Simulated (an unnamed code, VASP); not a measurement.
## HC8Cl: VASP beside the unnamed code

The input INCAR:

```
  PREC = Accurate
  ENCUT = 520
  EDIFF = 1E-6
  ISMEAR = 0
  SIGMA = 0.1
  LREAL = False
  LASPH = True
  NELM = 120
  ALGO = Normal
  ISIF = 2
  LWAVE = False
  LCHARG = False
  LDIPOL = True
  IDIPOL = 3
  DIPOL = 0.5 0.5 0.238
  GGA = PE
  IVDW = 12
  NBANDS = 31
  GGA_COMPAT = False
  NELMDL = -8
```

File KPOINTS:

```
Automatic mesh
0
Gamma
  6 6 1
```

The input POSCAR:

```
HC8Cl
1.0
    4.9314011751      0.0000000000      0.0000000000
   -2.4657005876      4.2707186939      0.0000000000
    0.0000000000      0.0000000000     18.0000000000
C Cl H
8 1 1
Direct
    0.1666666667      0.3333333333      0.2222222222
    0.1666666667      0.8333333333      0.2222222222
    0.6666666667      0.3333333333      0.2222222222
    0.6666666667      0.8333333333      0.2222222222
    0.3333333333      0.1666666667      0.2222222222
    0.3333333333      0.6666666667      0.2222222222
    0.8333333333      0.1666666667      0.2222222222
    0.8333333333      0.6666666667      0.2222222222
   -0.1344647861      0.3333333333      0.3022222222
    0.4677981194      0.3333333333      0.3022222222
```

Input for the unnamed code:

```yaml
crystal:
  lattice:
    - [4.9314011751, 0.0, 0.0]
    - [-2.4657005876, 4.2707186939, 0.0]
    - [0.0, 0.0, 18.0]
  atoms:
    - { symbol: C, position: [0.1666666667, 0.3333333333, 0.2222222222] }
    - { symbol: C, position: [0.1666666667, 0.8333333333, 0.2222222222] }
    - { symbol: C, position: [0.6666666667, 0.3333333333, 0.2222222222] }
    - { symbol: C, position: [0.6666666667, 0.8333333333, 0.2222222222] }
    - { symbol: C, position: [0.3333333333, 0.1666666667, 0.2222222222] }
    - { symbol: C, position: [0.3333333333, 0.6666666667, 0.2222222222] }
    - { symbol: C, position: [0.8333333333, 0.1666666667, 0.2222222222] }
    - { symbol: C, position: [0.8333333333, 0.6666666667, 0.2222222222] }
    - { symbol: Cl, position: [-0.1344647861, 0.3333333333, 0.3022222222] }
    - { symbol: H, position: [0.4677981194, 0.3333333333, 0.3022222222] }
basis:
  ecutwfc: 420
kpoints:
  mp_grid: { grid: [6, 6, 1] }
hamiltonian:
  xc: pbe
  pseudopotentials: { kind: paw, paw: { folder: soft_1 } }
  dispersion: d3bj
scf:
  occupations: { method: gaussian, width: 0.1 }
output:
  forces: true
  eigenvalues: true
efield:
  axis: 3
  dipole_correction: true
  ramp_width: 0.04
```

Alike in both runs: task single point; functional PBE; dispersion D3(BJ); k mesh 6 × 6 × 1; occupations gaussian, width 0.1 eV; no spin polarisation.

```csv
,VASP,unnamed code
version,VASP 6.6.1,unnamed code
potentials or method,"VASP PAW PBE potentials, release 64 (C, Cl, H), cutoff 520 eV","scalar-relativistic, plane waves, PAW"
valence electrons in the cell,40,40
```

|  | VASP | unnamed code | unnamed code less VASP |
| --- | --- | --- | --- |
| gap on the k mesh at the Fermi level (eV) | 0.28 | 0.27 | -0.009 |
| least direct gap on the mesh (eV) | 0.66 | 0.65 | -0.002 |
| rms of the force components (eV/Å) | 3.684 | 3.740 | +0.0564 |

Atom by atom the forces differ by 0.066 eV/Å (rms over components).

How long it took:

- unnamed code: 25 s of wall time on 1 thread of an Arm Neoverse V1, started by `dft run input.yaml --threads 1 --pin off --max-ram 3072MiB --backend cpu --events-out ev --progress --plain --runs-dir out`.

Each run was timed once on a host shared with other jobs, which can slow it. A run may also have computed things that aren't shown. The unnamed code was a development build. These times show the scale of the cost.
